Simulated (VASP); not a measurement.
# CuO2 (P6/mmm) in VASP: a series of runs, part 2 of 2

VASP 6.6.1.

### 4 Single point, PBE

This run uses another cell than the first one, of 12.13 Å³/atom.

INCAR

```
SYSTEM = CuO2
ALGO = Normal
EDIFF = 1E-7
ENCUT = 520
GGA = PE
ISIF = 2
ISMEAR = 0
LASPH = .TRUE.
LCHARG = .TRUE.
LELF = .TRUE.
LREAL = .FALSE.
LVHAR = .TRUE.
LWAVE = .FALSE.
NBANDS = 32
NELM = 100
PREC = Accurate
SIGMA = 0.01
```

KPOINTS

```
k-points
0
G
  12 12 8
  0 0 0
```

POSCAR

```
CuO2
1.0
    4.1916672103      0.0000000000      0.0000000000
   -2.0958336051      3.6300902883      0.0000000000
    0.0000000000      0.0000000000      4.7832154156
Cu O
2 4
Direct
    0.0000000000      0.0000000000      0.5000000000
    0.0000000000      0.0000000000      0.0000000000
    0.3333333333      0.6666666667      0.6400089005
    0.6666666667      0.3333333333      0.6400089005
    0.6666666667      0.3333333333      0.3599910995
    0.3333333333      0.6666666667      0.3599910995
```

The run is started by

```bash
cat potpaw_PBE.64/Cu/POTCAR potpaw_PBE.64/O/POTCAR > POTCAR
mpirun -np 1 vasp_std > vasp.out
```

It took 7.5 min on 1 thread of Intel Xeon 8481C, shared host; peak memory 0.3 GiB.

It converged, with:

```
Free energy            : -23.5756 eV
Pressure               : 0.8 GPa
Largest force          : 0.460 eV/Å
Band gap on the k mesh : 0.08 eV
```

Forces in eV/Å, atoms in the order of the input:
```
Cu   0.000  0.000  0.000
Cu   0.000  0.000  0.000
O    0.000  0.000  0.460
O    0.000  0.000  0.460
O    0.000  0.000 -0.460
O    0.000  0.000 -0.460
```

Stress tensor (GPa, compression positive):
```
-0.13  0.00  0.00
 0.00 -0.13  0.00
 0.00  0.00  2.53
```

Levels at points of the mesh, in eV from the valence-band top:
| k point | band 21 | band 22 | band 23 | band 24 | band 25 | band 26 |
| --- | --- | --- | --- | --- | --- | --- |
| (0.00, 0.00, 0.00) | -0.81 | -0.81 | -0.26 | 0.43 | 0.43 | 3.99 |
| (0.50, 0.00, 0.00) | -0.81 | -0.78 | -0.05 | 0.42 | 0.81 | 5.18 |
| (0.00, 0.00, 0.50) | -0.88 | -0.78 | -0.78 | 0.30 | 0.30 | 0.64 |
| (0.50, 0.00, 0.50) | -1.04 | -1.03 | -0.17 | 0.46 | 1.69 | 2.29 |

A k mesh can miss the band edges.

### 5 Single point, PBE

This run uses another cell than the first one, of 12.13 Å³/atom.

INCAR

```
PREC = Accurate
ENCUT = 520
EDIFF = 1E-6
ISMEAR = 0
SIGMA = 0.01
LREAL = False
LASPH = True
NELM = 80
ALGO = Normal
ISIF = 2
LWAVE = False
LCHARG = False
GGA = PE
NBANDS = 32
```

KPOINTS

```
Automatic mesh
0
Gamma
  12 12 8
```

POSCAR is that of step 4.

Potentials or basis: VASP PAW PBE potentials, release 64 (Cu, O).

The run is started by

```bash
cat potpaw_PBE.64/Cu/POTCAR potpaw_PBE.64/O/POTCAR > POTCAR
mpirun -np 1 vasp_std > vasp.out
```

OUTCAR:

```text
PREC = Accurate
   ENCUT = 520
   EDIFF = 1E-6
   ISMEAR = 0
   LREAL = False
   LASPH = True
   NELM = 80
   ISIF = 2
   GGA = PE

 ion  position               nearest neighbor table
   1  0.000  0.000  0.500-   2 2.39   2 2.39
   2  0.000  0.000  0.000-   1 2.39   1 2.39
   3  0.333  0.667  0.640-   6 1.34
   4  0.667  0.333  0.640-   5 1.34
   5  0.667  0.333  0.360-   4 1.34
   6  0.333  0.667  0.360-   3 1.34

  LATTYP: Found a hexagonal cell.
 ALAT       =     4.1916672103
 C/A-ratio  =     1.1411248020

  Lattice vectors:

 A1 = (   4.1916672103,   0.0000000000,   0.0000000000)
 A2 = (  -2.0958336051,   3.6300902883,   0.0000000000)
 A3 = (   0.0000000000,   0.0000000000,   4.7832154156)

Analysis of symmetry for initial positions (statically):
=====================================================================
 Subroutine PRICEL returns:
 Original cell was already a primitive cell.

 Routine SETGRP: Setting up the symmetry group for a
 hexagonal supercell.

 Subroutine GETGRP returns: Found 24 space group operations
 (whereof 24 operations were pure point group operations)
 out of a pool of 24 trial point group operations.

The static configuration has the point symmetry D_6h.

Analysis of symmetry for dynamics (positions and initial velocities):
=====================================================================
 Subroutine PRICEL returns:
 Original cell was already a primitive cell.

 Routine SETGRP: Setting up the symmetry group for a
 hexagonal supercell.

 Subroutine GETGRP returns: Found 24 space group operations
 (whereof 24 operations were pure point group operations)
 out of a pool of 24 trial point group operations.

The dynamic configuration has the point symmetry D_6h.

 Subroutine INISYM returns: Found 24 space group operations
 (whereof 24 operations are pure point group operations),
 and found     1 'primitive' translations

----------------------------------------------------------------------------------------

                                     Primitive cell

  volume of cell :      72.7820

  direct lattice vectors                    reciprocal lattice vectors
     4.191667210  0.000000000  0.000000000     0.238568558  0.137737621  0.000000000
    -2.095833605  3.630090288  0.000000000     0.000000000  0.275475242  0.000000000
     0.000000000  0.000000000  4.783215416     0.000000000  0.000000000  0.209064387

  length of vectors
     4.191667210  4.191667210  4.783215416     0.275475242  0.275475242  0.209064387

  position of ions in fractional coordinates (direct lattice)
     0.000000000  0.000000000  0.500000000
     0.000000000  0.000000000  0.000000000
     0.333333333  0.666666667  0.640008900
     0.666666667  0.333333333  0.640008900
     0.666666667  0.333333333  0.359991100
     0.333333333  0.666666667  0.359991100

  ion indices of the primitive-cell ions
   primitive index   ion index
                 1           1
                 2           2
                 3           3
                 4           4
                 5           5
                 6           6

----------------------------------------------------------------------------------------

 KPOINTS: Automatic mesh

Automatic generation of k-mesh.
 Grid dimensions read from file:
 generate k-points for:   12   12    8

 Generating k-lattice:

  Cartesian coordinates                     Fractional coordinates (reciprocal lattice)
     0.019880713  0.011478135  0.000000000     0.083333333 -0.000000000  0.000000000
     0.000000000  0.022956270  0.000000000     0.000000000  0.083333333  0.000000000
     0.000000000  0.000000000  0.026133048     0.000000000  0.000000000  0.125000000

  Length of vectors
     0.022956270  0.022956270  0.026133048

  Shift w.r.t. Gamma in fractional coordinates (k-lattice)
     0.000000000  0.000000000  0.000000000

 Subroutine IBZKPT returns following result:
 ===========================================

 Found     95 irreducible k-points:

 Following reciprocal coordinates:
            Coordinates               Weight
  0.000000  0.000000  0.000000      1.000000
  0.083333  0.000000  0.000000      6.000000
  0.166667  0.000000  0.000000      6.000000
  0.250000  0.000000  0.000000      6.000000
  0.333333  0.000000  0.000000      6.000000
  0.416667 -0.000000  0.000000      6.000000
[... 16 lines left out ...]
  0.250000  0.000000  0.125000     12.000000
  0.333333  0.000000  0.125000     12.000000
 [... further k-points ...]
   k-points           NKPTS =     95   k-points in BZ     NKDIM =     95   number of bands    NBANDS=     32
   number of dos      NEDOS =    301   number of ions     NIONS =      6
   total plane-waves  NPLWV =  36864
   dimension x,y,z NGX =    32 NGY =   32 NGZ =   36
   dimension x,y,z NGXF=    64 NGYF=   64 NGZF=   72
   ions per type =               2   4
   NGX,Y,Z   is equivalent  to a cutoff of  12.69, 12.69, 12.51 a.u.
   NGXF,Y,Z  is equivalent  to a cutoff of  25.38, 25.38, 25.02 a.u.
 SYSTEM =  unknown system
   PREC   = accura    normal or accurate (medium, high low for compatibility)
   ISTART =      0    job   : 0-new  1-cont  2-samecut
   ICHARG =      2    charge: 1-file 2-atom 10-const
   ISPIN  =      1    spin polarized calculation?
   LNONCOLLINEAR =      F non collinear calculations
   LSORBIT =      F    spin-orbit coupling
   LASPH  =      T    aspherical Exc in radial PAW
   ENCUT  =  520.0 eV  38.22 Ry    6.18 a.u.   7.79  7.79  8.89*2*pi/ulx,y,z
   NELM   =     80;   NELMIN=  2; NELMDL= -5     # of ELM steps
   EDIFF  = 0.1E-05   stopping-criterion for ELM
   LREAL  =      F    real-space projection
[... 7 lines left out ...]
   TEBEG  =    0.0;   TEEND  =   0.0 temperature during run
   PSTRESS=    0.0 pullay stress
   NELECT =      46.0000    total number of electrons
   NUPDOWN=      -1.0000    fix difference up-down
   EMIN   =  10.00;   EMAX   =-10.00  energy-range for DOS
   EFERMI =   0.00;   METHOD = LEGACY
   ISMEAR =     0;   SIGMA  =   0.01  broadening in eV -4-tet -1-fermi 0-gaus
   EFERMI_NEDOS =   21; number of points for ismear=-14 and -15
   IALGO  =     38    algorithm
   IMIX   =      4    mixing-type and parameters
     AMIX     =   0.40;   BMIX     =  1.00
     AMIX_MAG =   1.60;   BMIX_MAG =  1.00
  volume/ion in A,a.u.               =      12.13        81.86
  Fermi-wavevector in a.u.,A,eV,Ry     =   1.404924  2.654921 26.855321  1.973810
  Thomas-Fermi vector in A             =   2.527437
   LORBIT       =      0    0 simple, 1 ext, 2 COOP (PROOUT), +10 PAW based schemes
   GGA     = PE    functional components
   LHFCALC =     F    Hartree Fock is set to
   AEXX    =    0.0000 exact exchange contribution
   IVDW    =     0    specifies the selected vdW correction
   LEPSILON=     F    determine dielectric tensor
   LRPA    =     F    only Hartree local field effects (RPA)
 non-spin polarized calculation
 Gauss-broadening in eV      SIGMA  =   0.01
  energy-cutoff  :      520.00
  volume of cell :       72.78
 maximum number of plane-waves:      1998
 NGX is ok and might be reduce to    32

 number of electron      45.9999997 magnetization

 Free energy of the ion-electron system (eV)
  ---------------------------------------------------
  ext. energy  EPLUGINS =         0.00000000
  ---------------------------------------------------
  free energy    TOTEN  =       -23.57555151 eV

  energy without entropy =      -23.57555151  energy(sigma->0) =      -23.57555151

 E-fermi :   3.0064     XC(G=0): -10.3008

 val. band max:        2.9675716381   @ k =   0.0833   0.0833   0.0000
 cond. band min:       3.0452493238   @ k =   0.1667   0.0000   0.0000
 fundamental gap:      0.0776776857
 Fermi energy:         3.0064263228

 k-point     1 :       0.0000    0.0000    0.0000
  band No.  band energies     occupation
      1     -21.9921      2.00000
      2     -20.6826      2.00000
      3     -12.6427      2.00000
      4     -11.0734      2.00000
      5      -5.1952      2.00000
      6      -4.6021      2.00000
[... 829 lines left out ...]
     31      10.2952      0.00000
     32      12.5744      0.00000

 [... further k-points ...]

------------------------ aborting loop because EDIFF is reached ----------------------------------------

  FORCE on cell =-STRESS in cart. coord.  units (eV):
  Direction    XX          YY          ZZ          XY          YZ          ZX
  --------------------------------------------------------------------------------------
  -------------------------------------------------------------------------------------
  Total       -0.0924991     -0.0924991      1.1157393     -0.0000000      0.0000000     -0.0000000
  in kB       -2.0362165     -2.0362165     24.5611757     -0.0000000      0.0000000     -0.0000000
  external PRESSURE =       6.8295809 kB  Pullay stress =       0.0000000 kB

 VOLUME and BASIS-vectors are now :
 -----------------------------------------------------------------------------
  energy-cutoff  :      520.00
  volume of cell :       72.78
      direct lattice vectors                 reciprocal lattice vectors
     4.191667210  0.000000000  0.000000000     0.238568558  0.137737621  0.000000000
    -2.095833605  3.630090288  0.000000000     0.000000000  0.275475242  0.000000000
     0.000000000  0.000000000  4.783215416     0.000000000  0.000000000  0.209064387

 POSITION                                       TOTAL-FORCE (eV/Angst)
 -----------------------------------------------------------------------------------
      0.00000      0.00000      2.39161        -0.000000      0.000000      0.000000
      0.00000      0.00000      0.00000        -0.000000      0.000000      0.000000
     -0.00000      2.42006      3.06130        -0.000000      0.000000      0.459295
      2.09583      1.21003      3.06130         0.000000     -0.000000      0.459295
      2.09583      1.21003      1.72191         0.000000      0.000000     -0.459295
     -0.00000      2.42006      1.72191        -0.000000      0.000000     -0.459295
 -----------------------------------------------------------------------------------
    total drift:                               -0.000000      0.000000     -0.000000

  FREE ENERGIE OF THE ION-ELECTRON SYSTEM (eV)
  ---------------------------------------------------
  free  energy   TOTEN  =       -23.5755515140 eV

  energy  without entropy=      -23.5755515140  energy(sigma->0) =      -23.57555151
```

stdout:

```text
POSCAR found type information on POSCAR CuO
 POSCAR found :  2 types and       6 ions
 scaLAPACK will be used
 LDA part: xc-table for (Slater+PW92), standard interpolation
 POSCAR, INCAR and KPOINTS ok, starting setup
 FFT: planning ... GRIDC
 FFT: planning ... GRID_SOFT
 FFT: planning ... GRID
 WAVECAR not read
 entering main loop
```

Run time: 6.5 min. Hardware: 1 thread of Intel Xeon 8481C, shared host; peak memory 0.3 GiB.

Results:

* Free energy: -23.5756 eV
* Pressure: 0.7 GPa
* Largest force: 0.459 eV/Å
* Band gap on the k mesh: 0.08 eV

Forces on the atoms (eV/Å):
```
Cu   0.000  0.000  0.000
Cu   0.000  0.000  0.000
O    0.000  0.000  0.459
O    0.000  0.000  0.459
O    0.000  0.000 -0.459
O    0.000  0.000 -0.459
```

A k mesh can miss the band edges.

### 6 Summary

```tsv
spin	cell	k mesh	smearing	gap on the mesh (eV)	pressure (GPa)	moment (μB)	largest force (eV/Å)
collinear	a = 4.181, b = 4.181, c = 4.779 Å, angles 90.0, 90.0, 120.0°, 6 atoms, atomic positions A	6 × 6 × 4	gaussian 0.1 eV	0.10	1.0	0.00	0.45
collinear	a = 3.925, b = 3.925, c = 5.706 Å, angles 90.0, 90.0, 120.0°, 6 atoms, atomic positions B	6 × 6 × 4	gaussian 0.1 eV	0.08	2.4	0.00	1.06
off	a = 4.192, b = 4.192, c = 4.783 Å, angles 90.0, 90.0, 120.0°, 6 atoms, atomic positions C	12 × 12 × 8	gaussian 0.01 eV	0.08	0.7	-	0.46
```

Alike in all rows: task single point; level PBE; potentials or basis VASP PAW PBE potentials, release 64 (Cu, O); cutoff (eV) 520.

Caveats: the stress differs along the axes, from -13 to 10 GPa (at least some runs); forces of over 1 eV/Å act on the atoms, so gaps and moduli don't describe the material at rest (at least some runs).

Total energies depend on the potentials used, so only differences within one code and one set of settings carry meaning.
